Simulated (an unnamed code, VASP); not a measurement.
# BAs in VASP and in the unnamed code

The input INCAR:

```
SYSTEM = BAs
PREC = Accurate
ENCUT = 500
EDIFF = 1E-6
ISMEAR = 0
SIGMA = 0.01
LREAL = .FALSE.
LASPH = .TRUE.
NELM = 120
ALGO = Normal
ISIF = 2
LWAVE = .FALSE.
LCHARG = .TRUE.
GGA = CA
LELF = .TRUE.
LVHAR = .TRUE.
NBANDS = 11
GGA_COMPAT = .FALSE.
```

KPOINTS

```
regular mesh
0
G
  8 8 8
  0 0 0
```

File POSCAR:

```
BAs
1.0
    0.0000000000      2.3896479835      2.3533833873
    2.3896479835      0.0000000000      2.3533833873
    2.3896479835      2.3896479835      0.0000000000
B As
1 1
Direct
    0.0000000000      0.0000000000      0.0000000000
    0.2500000000      0.2500000000      0.2500000000
```

Input for the unnamed code:

```yaml
crystal:
  lattice:
    - [0.0, 2.3896479884, 2.3533833848]
    - [2.3896479884, 0.0, 2.3533833848]
    - [2.3896479884, 2.3896479884, 0.0]
  atoms:
    - { symbol: B, position: [0.0, 0.0, 0.0] }
    - { symbol: As, position: [0.25, 0.25, 0.25] }
basis:
  ecutwfc: 420
kpoints:
  mp_grid: { grid: [8, 8, 8] }
  band_path:
    path:
      - [0.0, 0.0, 0.0]
      - [0.0, 0.0, 0.0]
      - [0.0, 0.0, 0.0]
      - [0.0, 0.0, 0.0]
      - [0.0, 0.0, 0.0]
      - [0.0, 0.0, 0.0]
      - [0.0, 0.0, 0.0]
      - [0.0, 0.0, 0.0]
      - [0.0, 0.0, 0.0]
      - [0.0, 0.0, 0.0]
      - [0.0, 0.0, 0.0]
      - [0.0, 0.0, 0.0]
      - [0.0, 0.0, 0.0]
      - [0.0, 0.0, 0.0]
      - [0.0, 0.0, 0.0]
      - [0.0, 0.0, 0.0]
      - [0.0, 0.0, 0.0]
      - [0.0, 0.0, 0.0]
      - [0.0, 0.0, 0.0]
      - [0.0, 0.0, 0.0]
      - [0.0, 0.0, 0.0]
      - [0.0, 0.0, 0.0]
      - [0.0, 0.0, 0.0]
      - [0.0, 0.0, 0.0]
      - [0.0, 0.0, 0.0]
      - [0.0, 0.0, 0.0]
      - [0.3, 0.3, 0.0]
      - [0.3166666667, 0.3166666667, 0.0]
      - [0.3333333333, 0.3333333333, 0.0]
      - [0.35, 0.35, 0.0]
      - [0.3666666667, 0.3666666667, 0.0]
      - [0.3833333333, 0.3833333333, 0.0]
      - [0.4, 0.4, 0.0]
      - [0.4166666667, 0.4166666667, 0.0]
      - [0.4333333333, 0.4333333333, 0.0]
      - [0.45, 0.45, 0.0]
      - [0.4666666667, 0.4666666667, 0.0]
      - [0.4833333333, 0.4833333333, 0.0]
      - [0.5, 0.5, 0.0]
      - [0.0, 0.3, 0.3]
      - [0.0, 0.3166666667, 0.3166666667]
      - [0.0, 0.3333333333, 0.3333333333]
      - [0.0, 0.35, 0.35]
      - [0.0, 0.3666666667, 0.3666666667]
      - [0.0, 0.3833333333, 0.3833333333]
      - [0.0, 0.4, 0.4]
      - [0.0, 0.4166666667, 0.4166666667]
      - [0.0, 0.4333333333, 0.4333333333]
      - [0.0, 0.45, 0.45]
      - [0.0, 0.4666666667, 0.4666666667]
      - [0.0, 0.4833333333, 0.4833333333]
      - [0.0, 0.5, 0.5]
      - [0.5, 0.5, 0.5]
      - [0.5, 0.5, 0.5]
      - [0.5, 0.5, 0.5]
      - [0.5, 0.5, 0.5]
      - [0.5, 0.5, 0.5]
      - [0.5, 0.5, 0.5]
      - [0.5, 0.5, 0.5]
      - [0.5, 0.5, 0.5]
      - [0.5, 0.5, 0.5]
      - [0.5, 0.5, 0.5]
      - [0.5, 0.5, 0.5]
      - [0.5, 0.5, 0.5]
      - [0.5, 0.5, 0.5]
      - [0.0, 0.0, 0.5]
      - [0.0, 0.0, 0.5]
      - [0.0, 0.0, 0.5]
      - [0.0, 0.0, 0.5]
      - [0.0, 0.0, 0.5]
      - [0.0, 0.0, 0.5]
      - [0.0, 0.0, 0.5]
      - [0.0, 0.0, 0.5]
      - [0.0, 0.0, 0.5]
      - [0.0, 0.0, 0.5]
      - [0.0, 0.0, 0.5]
      - [0.0, 0.0, 0.5]
      - [0.0, 0.0, 0.5]
    npoints: 1
hamiltonian:
  xc: lda
  pseudopotentials: { kind: paw, paw: { folder: soft_1 } }
scf:
  occupations: { method: fixed }
  n_extra_bands: 5
output:
  eigenvalues: true
```

Alike in both runs: task single point; functional LDA; k mesh 8 × 8 × 8; no spin polarisation.

```csv
,VASP,unnamed code
version,VASP 6.6.1,unnamed code
potentials or method,"VASP PAW LDA potentials, release 64 (B, As)","scalar-relativistic, plane waves, PAW"
plane-wave cutoff (eV),500,420
occupations,"gaussian, width 0.01 eV",fixed
valence electrons in the cell,8,18
```

The unnamed code gave:

* gap on the k mesh at the Fermi level (eV): 0.90
* least direct gap on the mesh (eV): 3.11

**Question.** What did VASP give for the same quantities?

**Answer.** gap on the k mesh at the Fermi level (eV): 0.89; least direct gap on the mesh (eV): 3.11.

The unnamed code warns that its potentials were made for another functional, while VASP's fit it. LDA's correlation is that of Perdew and Zunger in VASP and of Perdew and Wang (1992) in the unnamed code. VASP's potentials hold 8 valence electrons a cell and the unnamed code's 18, so a difference there can come from the potentials and not from the codes.

Cost of the runs:

|  | VASP | unnamed code |
| --- | --- | --- |
| wall time | not given | 0.9 s |
| run on | 1 core | 4 threads |
| processor | Intel Xeon 8259CL | AMD EPYC 7R13 (Zen 3) |
| launch command | `mpirun -np 1 vasp_std > vasp.out` | `dft run input.yaml --threads 4 --pin off --max-ram 10240MiB --backend cpu --events-out ev --progress --plain --runs-dir out` |

Each run was timed once on a host shared with other jobs, which can slow it. A run may also have computed things that aren't shown. The unnamed code was a development build. These times show the scale of the cost.
